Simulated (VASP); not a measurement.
# Fe (P6_3/mmc) in VASP: notebook

Fe is run at these levels: PBE; tasks: electric field gradients.

All numbers are computed with VASP 6.6.1; they aren't measurements. Logs are shortened: lines on timing, memory, paths and dates and some standing lists are left out, and cuts for length are marked.

## 1. The cell of the first run

Symmetry: P6_3/mmc, No. 194, hexagonal system. Conventional cell: a = 2.434 Å, b = 2.434 Å, c = 3.880 Å, α = 90.00°, β = 90.00°, γ = 120.00°. Fe (site symmetry -6m2) has 12 Fe at 2.40 to 2.43 Å within 3.2 Å.

## 2. Electric field gradients, PBE (zz strain of +1 %)

Contents of INCAR:

```
SYSTEM = Fe
PREC     = Accurate       ! precision mode
ENCUT    = 520            ! plane-wave cutoff, eV
EDIFF    = 1E-8           ! SCF threshold, eV
ISMEAR   = -1             ! smearing method
SIGMA    = 0.08           ! smearing width, eV
LREAL    = .False.        ! projectors in reciprocal space
LASPH    = .True.         ! aspherical terms in the spheres
NELM     = 120            ! most SCF steps
ALGO     = Normal         ! electronic algorithm
ISIF     = 2              ! what is computed and relaxed
LWAVE    = .False.        ! write WAVECAR
LCHARG   = .False.        ! write CHGCAR
GGA      = PE             ! functional
LEFG     = .True.       
NBANDS   = 15             ! bands
GGA_COMPAT= .False.
```

Contents of KPOINTS:

```
regular mesh
0
Gamma
  17 17 10
  0 0 0
```

Contents of POSCAR:

```
Fe
1.0
    2.4341575853      0.0000000000      0.0000000000
   -1.2170787927      2.1080423057      0.0000000000
    0.0000000000      0.0000000000      3.8803538147
Fe
2
Direct
    0.3333333333      0.6666666667      0.2500000000
    0.6666666667      0.3333333333      0.7500000000
```

Potentials or basis: VASP PAW PBE potentials, release 64 (Fe).

Run with:

```
> cat potpaw_PBE.64/Fe/POTCAR > POTCAR
> mpirun -np 1 vasp_std > vasp.out
```

OUTCAR:

```text
SYSTEM = Fe
   PREC = Accurate
   ENCUT = 520
   EDIFF = 1E-8
   ISMEAR = -1
   LREAL = .False.
   LASPH = .True.
   NELM = 120
   ISIF = 2
   GGA = PE

 ion  position               nearest neighbor table
   1  0.333  0.667  0.250-   2 2.40   2 2.40   2 2.40   2 2.40   2 2.40   2 2.40
   2  0.667  0.333  0.750-   1 2.40   1 2.40   1 2.40   1 2.40   1 2.40   1 2.40

  LATTYP: Found a hexagonal cell.
 ALAT       =     2.4341575853
 C/A-ratio  =     1.5941259671

  Lattice vectors:

 A1 = (   2.4341575853,   0.0000000000,   0.0000000000)
 A2 = (  -1.2170787927,   2.1080423057,   0.0000000000)
 A3 = (   0.0000000000,   0.0000000000,   3.8803538147)

Analysis of symmetry for initial positions (statically):
=====================================================================
 Subroutine PRICEL returns:
 Original cell was already a primitive cell.

 Routine SETGRP: Setting up the symmetry group for a
 hexagonal supercell.

 Subroutine GETGRP returns: Found 24 space group operations
 (whereof 12 operations were pure point group operations)
 out of a pool of 24 trial point group operations.

The static configuration has the point symmetry D_3d.
 The point group associated with its full space group is D_6h.

Analysis of symmetry for dynamics (positions and initial velocities):
=====================================================================
 Subroutine PRICEL returns:
 Original cell was already a primitive cell.

 Routine SETGRP: Setting up the symmetry group for a
 hexagonal supercell.

 Subroutine GETGRP returns: Found 24 space group operations
 (whereof 12 operations were pure point group operations)
 out of a pool of 24 trial point group operations.

The dynamic configuration has the point symmetry D_3d.
 The point group associated with its full space group is D_6h.

 Subroutine INISYM returns: Found 24 space group operations
 (whereof 12 operations are pure point group operations),
 and found     1 'primitive' translations

----------------------------------------------------------------------------------------

                                     Primitive cell

  volume of cell :      19.9113

[... 136 lines left out ...]
 E-fermi :   7.1768     XC(G=0): -13.9289

 val. band max:        7.1737747979   @ k =   0.1765   0.0588   0.3000
 cond. band min:       7.1806413610   @ k =   0.2941   0.1176   0.2000
 fundamental gap:      0.0068665631
 Fermi energy:         7.1767528046

 k-point     1 :       0.0000    0.0000    0.0000
  band No.  band energies     occupation
      1      -1.8766      2.00000
      2       2.1032      2.00000
      3       5.4745      2.00000
      4       5.4745      2.00000
      5       5.5477      2.00000
      6       5.9432      2.00000
      7       5.9432      2.00000
      8       6.3447      1.99994
      9       6.3447      1.99994
     10       7.6162      0.00819
     11       7.9092      0.00021
     12       7.9092      0.00021
     13      16.0661      0.00000
     14      29.3732      0.00000
[... 401 lines left out ...]
      2       3.4426      2.00000
      3       3.7317      2.00000
      4       3.9408      2.00000
      5       5.2419      2.00000
      6       5.5959      2.00000
      7       6.0376      2.00000
      8       6.6522      1.99716
      9       7.3109      0.31494
     10       7.8499      0.00044
     11       8.1071      0.00002
     12      14.5910      0.00000
     13      16.5187      0.00000
     14      20.9157      0.00000
     15      21.7102      0.00000

 [... further k-points ...]

------------------------ aborting loop because EDIFF is reached ----------------------------------------

  FORCE on cell =-STRESS in cart. coord.  units (eV):
  Direction    XX          YY          ZZ          XY          YZ          ZX
  --------------------------------------------------------------------------------------
  -------------------------------------------------------------------------------------
  Total        0.9998973      0.9998973      0.5430112     -0.0000000      0.0000000      0.0000000
  in kB       80.4575208     80.4575208     43.6938186     -0.0000000      0.0000000      0.0000000
  external PRESSURE =      68.2029534 kB  Pullay stress =       0.0000000 kB

 VOLUME and BASIS-vectors are now :
 -----------------------------------------------------------------------------
  energy-cutoff  :      520.00
  volume of cell :       19.91
      direct lattice vectors                 reciprocal lattice vectors
     2.434157585  0.000000000  0.000000000     0.410819746  0.237186891  0.000000000
    -1.217078793  2.108042306  0.000000000     0.000000000  0.474373781  0.000000000
     0.000000000  0.000000000  3.880353815     0.000000000  0.000000000  0.257708458

 POSITION                                       TOTAL-FORCE (eV/Angst)
 -----------------------------------------------------------------------------------
     -0.00000      1.40536      0.97009        -0.000000      0.000000      0.000000
      1.21708      0.70268      2.91027         0.000000     -0.000000      0.000000
 -----------------------------------------------------------------------------------
    total drift:                                0.000000     -0.000000     -0.000000

  FREE ENERGIE OF THE ION-ELECTRON SYSTEM (eV)
  ---------------------------------------------------
  free  energy   TOTEN  =       -16.3234452367 eV

  energy  without entropy=      -16.2687921299  energy(sigma->0) =      -16.29611868

 Electric field gradients (V/A^2)
---------------------------------------------------------------------
 ion       V_xx      V_yy      V_zz      V_xy      V_xz      V_yz
---------------------------------------------------------------------
   1       2.599     2.600    -5.199     0.000     0.000    -0.000
   2       2.599     2.600    -5.199     0.000    -0.000     0.000
---------------------------------------------------------------------

 Electric field gradients after diagonalization (V/A^2)
 (convention: |V_zz| > |V_xx| > |V_yy|)
----------------------------------------------------------------------
 ion       V_xx      V_yy      V_zz     asymmetry (V_yy - V_xx)/ V_zz
----------------------------------------------------------------------
   1       2.600     2.599    -5.199       0.000
   2       2.600     2.599    -5.199       0.000
----------------------------------------------------------------------

           NMR quadrupolar parameters

 Cq : quadrupolar parameter    Cq=e*Q*V_zz/h
 eta: asymmetry parameters     (V_yy - V_xx)/ V_zz
 Q  : nuclear electric quadrupole moment in mb (millibarn)
----------------------------------------------------------------------
 ion       Cq(MHz)       eta       Q (mb)
----------------------------------------------------------------------
   1      -0.013       0.000       1.000
   2      -0.013       0.000       1.000
----------------------------------------------------------------------
```

OSZICAR:

```text
N       E                     dE             d eps       ncg     rms          rms(c)
DAV:   1     0.754864018349E+02    0.75486E+02   -0.73077E+03  6100   0.145E+03
DAV:   2    -0.174343065850E+02   -0.92921E+02   -0.82938E+02  5947   0.243E+02
DAV:   3    -0.194570529967E+02   -0.20227E+01   -0.19351E+01  7032   0.517E+01
DAV:   4    -0.194693207685E+02   -0.12268E-01   -0.12266E-01  7340   0.348E+00
DAV:   5    -0.194694730767E+02   -0.15231E-03   -0.15231E-03  7172   0.382E-01    0.177E+01
DAV:   6    -0.165352233626E+02    0.29342E+01   -0.11952E+01  6577   0.745E+01    0.236E+00
DAV:   7    -0.163625538347E+02    0.17267E+00   -0.79339E-01  7081   0.177E+01    0.106E+00
DAV:   8    -0.163349381512E+02    0.27616E-01   -0.51365E-03  9027   0.113E+00    0.505E-01
DAV:   9    -0.163234796933E+02    0.11458E-01   -0.20053E-03  9067   0.535E-01    0.755E-02
DAV:  10    -0.163234557866E+02    0.23907E-04   -0.17079E-04  7678   0.239E-01    0.346E-02
DAV:  11    -0.163234435323E+02    0.12254E-04   -0.11672E-05  7826   0.763E-02    0.403E-03
DAV:  12    -0.163234446457E+02   -0.11134E-05   -0.61463E-07  6675   0.925E-03    0.193E-03
DAV:  13    -0.163234451202E+02   -0.47448E-06   -0.59503E-09  5676   0.978E-04    0.213E-04
DAV:  14    -0.163234452405E+02   -0.12037E-06   -0.14750E-09  3656   0.364E-04    0.395E-05
DAV:  15    -0.163234452367E+02    0.38378E-08   -0.27114E-10  3537   0.217E-04
   1 F= -.16323445E+02 E0= -.16296119E+02  d E =-.546531E-01
```

It took 54 s on 1 thread of Intel Xeon 6975P-C, shared host; peak memory 0.17 GiB.

Results:

```yaml
Free_energy: -16.3234 eV
Pressure: 6.8 GPa
Band_gap_on_the_k_mesh: zero (band 8 reaches 8.06 eV, above the bottom of band 9 at 6.15 eV)
```

Electric field gradients, principal values (V/Å²):
| atom | least | middle | greatest (by size) |
| --- | --- | --- | --- |
| 1 Fe | 2.599 | 2.600 | -5.199 |
| 2 Fe | 2.599 | 2.600 | -5.199 |

Caveat: the cell differs from its parent crystal (zz strain of +1 %); without QUAD_EFG the Cq values of the log hold for a quadrupole moment of 1 mb, not for the nuclei; the run has no spin polarisation.

## 3. Electric field gradients, PBE (zz strain of +2 %)

Contents of INCAR:

```
SYSTEM = Fe
PREC = Accurate
ENCUT = 520
EDIFF = 1E-8
ISMEAR = -1
SIGMA = 0.08
LREAL = .False.
LASPH = .True.
NELM = 120
ALGO = Normal
ISIF = 2
LWAVE = .False.
LCHARG = .False.
GGA = PE
LEFG = .True.
NBANDS = 15
GGA_COMPAT = .False.
```

Contents of KPOINTS:

```
Automatic mesh
0
Gamma
  17 17 10
  0 0 0
```

Changes to POSCAR since step 2:

```diff
@@ -4,3 +4,3 @@
    -1.2170787927      2.1080423057      0.0000000000
-    0.0000000000      0.0000000000      3.8803538147
+    0.0000000000      0.0000000000      3.9187731594
 Fe
```

Potentials or basis: VASP PAW PBE potentials, release 64 (Fe).

Run with:

```
> cat potpaw_PBE.64/Fe/POTCAR > POTCAR
> mpirun -np 1 vasp_std > vasp.out
```

OUTCAR:

```text
SYSTEM = Fe
   PREC = Accurate
   ENCUT = 520
   EDIFF = 1E-8
   ISMEAR = -1
   LREAL = .False.
   LASPH = .True.
   NELM = 120
   ISIF = 2
   GGA = PE

 ion  position               nearest neighbor table
   1  0.333  0.667  0.250-   2 2.41   2 2.41   2 2.41   2 2.41   2 2.41   2 2.41
   2  0.667  0.333  0.750-   1 2.41   1 2.41   1 2.41   1 2.41   1 2.41   1 2.41

  LATTYP: Found a hexagonal cell.
 ALAT       =     2.4341575853
 C/A-ratio  =     1.6099093925

  Lattice vectors:

 A1 = (   2.4341575853,   0.0000000000,   0.0000000000)
 A2 = (  -1.2170787927,   2.1080423057,   0.0000000000)
 A3 = (   0.0000000000,   0.0000000000,   3.9187731594)

Analysis of symmetry for initial positions (statically):
=====================================================================
 Subroutine PRICEL returns:
 Original cell was already a primitive cell.

 Routine SETGRP: Setting up the symmetry group for a
 hexagonal supercell.

 Subroutine GETGRP returns: Found 24 space group operations
 (whereof 12 operations were pure point group operations)
 out of a pool of 24 trial point group operations.

The static configuration has the point symmetry D_3d.
 The point group associated with its full space group is D_6h.

Analysis of symmetry for dynamics (positions and initial velocities):
=====================================================================
 Subroutine PRICEL returns:
 Original cell was already a primitive cell.

 Routine SETGRP: Setting up the symmetry group for a
 hexagonal supercell.

 Subroutine GETGRP returns: Found 24 space group operations
 (whereof 12 operations were pure point group operations)
 out of a pool of 24 trial point group operations.

The dynamic configuration has the point symmetry D_3d.
 The point group associated with its full space group is D_6h.

 Subroutine INISYM returns: Found 24 space group operations
 (whereof 12 operations are pure point group operations),
 and found     1 'primitive' translations

----------------------------------------------------------------------------------------

                                     Primitive cell

  volume of cell :      20.1084

  direct lattice vectors                    reciprocal lattice vectors
     2.434157585  0.000000000  0.000000000     0.410819746  0.237186891  0.000000000
    -1.217078793  2.108042306  0.000000000     0.000000000  0.474373781  0.000000000
     0.000000000  0.000000000  3.918773159     0.000000000  0.000000000  0.255181905

  length of vectors
     2.434157585  2.434157585  3.918773159     0.474373781  0.474373781  0.255181905

  position of ions in fractional coordinates (direct lattice)
     0.333333333  0.666666667  0.250000000
     0.666666667  0.333333333  0.750000000

  ion indices of the primitive-cell ions
   primitive index   ion index
                 1           1
                 2           2

----------------------------------------------------------------------------------------
[... 87 lines left out ...]
   IALGO  =     38    algorithm
   IMIX   =      4    mixing-type and parameters
     AMIX     =   0.40;   BMIX     =  1.00
     AMIX_MAG =   1.60;   BMIX_MAG =  1.00
  volume/ion in A,a.u.               =      10.05        67.85
  Fermi-wavevector in a.u.,A,eV,Ry     =   1.517011  2.866735 31.311399  2.301323
  Thomas-Fermi vector in A             =   2.626324
   LORBIT       =      0    0 simple, 1 ext, 2 COOP (PROOUT), +10 PAW based schemes
   GGA     = PE    functional components
   LHFCALC =     F    Hartree Fock is set to
   AEXX    =    0.0000 exact exchange contribution
   IVDW    =     0    specifies the selected vdW correction
   LEPSILON=     F    determine dielectric tensor
   LRPA    =     F    only Hartree local field effects (RPA)
 non-spin polarized calculation
  energy-cutoff  :      520.00
  volume of cell :       20.11
 maximum number of plane-waves:       563
 NGX is ok and might be reduce to    18
   NGX =  9   NGY =  9   NGZ = 15

 number of electron      16.0000019 magnetization

 Free energy of the ion-electron system (eV)
  ---------------------------------------------------
  ext. energy  EPLUGINS =         0.00000000
  ---------------------------------------------------
  free energy    TOTEN  =       -16.32503801 eV

  energy without entropy =      -16.26916754  energy(sigma->0) =      -16.29710278

 E-fermi :   7.0610     XC(G=0): -13.8712

 val. band max:        7.0590864425   @ k =   0.2941   0.0588   0.1000
 cond. band min:       7.0694144476   @ k =   0.2353   0.0588   0.2000
 fundamental gap:      0.0103280050
 Fermi energy:         7.0609614192

 k-point     1 :       0.0000    0.0000    0.0000
  band No.  band energies     occupation
      1      -1.9338      2.00000
      2       2.0460      2.00000
      3       5.3922      2.00000
      4       5.3922      2.00000
      5       5.3927      2.00000
      6       5.8376      2.00000
      7       5.8376      2.00000
      8       6.2902      1.99987
      9       6.2902      1.99987
     10       7.3735      0.03941
     11       7.7836      0.00024
     12       7.7836      0.00024
     13      15.7073      0.00000
     14      29.3118      0.00000
[... 401 lines left out ...]
      2       3.4053      2.00000
      3       3.6489      2.00000
      4       3.8822      2.00000
      5       5.1755      2.00000
      6       5.4699      2.00000
      7       5.9506      2.00000
      8       6.5009      1.99818
      9       7.2164      0.25068
     10       7.7433      0.00040
     11       7.9549      0.00003
     12      14.3329      0.00000
     13      16.1972      0.00000
     14      20.8126      0.00000
     15      21.5838      0.00000

 [... further k-points ...]

------------------------ aborting loop because EDIFF is reached ----------------------------------------

  FORCE on cell =-STRESS in cart. coord.  units (eV):
  Direction    XX          YY          ZZ          XY          YZ          ZX
  --------------------------------------------------------------------------------------
  -------------------------------------------------------------------------------------
  Total        0.8124371      0.8124371     -0.2111806     -0.0000000      0.0000000      0.0000000
  in kB       64.7324730     64.7324730    -16.8262166     -0.0000000      0.0000000      0.0000000
  external PRESSURE =      37.5462432 kB  Pullay stress =       0.0000000 kB

 VOLUME and BASIS-vectors are now :
 -----------------------------------------------------------------------------
  energy-cutoff  :      520.00
  volume of cell :       20.11
      direct lattice vectors                 reciprocal lattice vectors
     2.434157585  0.000000000  0.000000000     0.410819746  0.237186891  0.000000000
    -1.217078793  2.108042306  0.000000000     0.000000000  0.474373781  0.000000000
     0.000000000  0.000000000  3.918773159     0.000000000  0.000000000  0.255181905

 POSITION                                       TOTAL-FORCE (eV/Angst)
 -----------------------------------------------------------------------------------
     -0.00000      1.40536      0.97969        -0.000000      0.000000      0.000000
      1.21708      0.70268      2.93908         0.000000     -0.000000      0.000000
 -----------------------------------------------------------------------------------
    total drift:                                0.000000     -0.000000     -0.000000

  FREE ENERGIE OF THE ION-ELECTRON SYSTEM (eV)
  ---------------------------------------------------
  free  energy   TOTEN  =       -16.3250380119 eV

  energy  without entropy=      -16.2691675427  energy(sigma->0) =      -16.29710278

 Electric field gradients (V/A^2)
---------------------------------------------------------------------
 ion       V_xx      V_yy      V_zz      V_xy      V_xz      V_yz
---------------------------------------------------------------------
   1       1.318     1.318    -2.636     0.000     0.000    -0.000
   2       1.318     1.318    -2.636     0.000    -0.000     0.000
---------------------------------------------------------------------

 Electric field gradients after diagonalization (V/A^2)
 (convention: |V_zz| > |V_xx| > |V_yy|)
----------------------------------------------------------------------
 ion       V_xx      V_yy      V_zz     asymmetry (V_yy - V_xx)/ V_zz
----------------------------------------------------------------------
   1       1.318     1.318    -2.636       0.000
   2       1.318     1.318    -2.636       0.000
----------------------------------------------------------------------

           NMR quadrupolar parameters

 Cq : quadrupolar parameter    Cq=e*Q*V_zz/h
 eta: asymmetry parameters     (V_yy - V_xx)/ V_zz
 Q  : nuclear electric quadrupole moment in mb (millibarn)
----------------------------------------------------------------------
 ion       Cq(MHz)       eta       Q (mb)
----------------------------------------------------------------------
   1      -0.006       0.000       1.000
   2      -0.006       0.000       1.000
----------------------------------------------------------------------
```

Wall time 48 s (1 thread of Intel Xeon 6975P-C, shared host); peak memory 0.17 GiB.

Results:

```
Free energy            : -16.3250 eV
Pressure               : 3.8 GPa
Band gap on the k mesh : zero (band 8 reaches 7.96 eV, above the bottom of band 9 at 6.08 eV)
```

Stress tensor (GPa, compression positive):
```
 6.47  0.00  0.00
 0.00  6.47  0.00
 0.00  0.00 -1.68
```

Levels at points of the mesh, in eV from the Fermi level:
| k point | band 5 | band 6 | band 7 | band 8 | band 9 | band 10 | band 11 | band 12 |
| --- | --- | --- | --- | --- | --- | --- | --- | --- |
| (0.00, 0.00, 0.00) | -1.67 | -1.22 | -1.22 | -0.77 | -0.77 | 0.31 | 0.72 | 0.72 |
| (0.00, 0.00, 0.50) | -1.76 | -1.76 | -1.76 | -1.76 | 0.32 | 0.32 | 0.32 | 0.32 |

Electric field gradients, principal values (V/Å²):
```csv
atom,least,middle,greatest (by size)
1 Fe,1.318,1.318,-2.636
2 Fe,1.318,1.318,-2.636
```

Caveat: the cell differs from its parent crystal (zz strain of +2 %); without QUAD_EFG the Cq values of the log hold for a quadrupole moment of 1 mb, not for the nuclei; the run has no spin polarisation. Spin polarisation is off, so any magnetic state and its effect on volume and gap are missing.

[end of part 1 of 3]
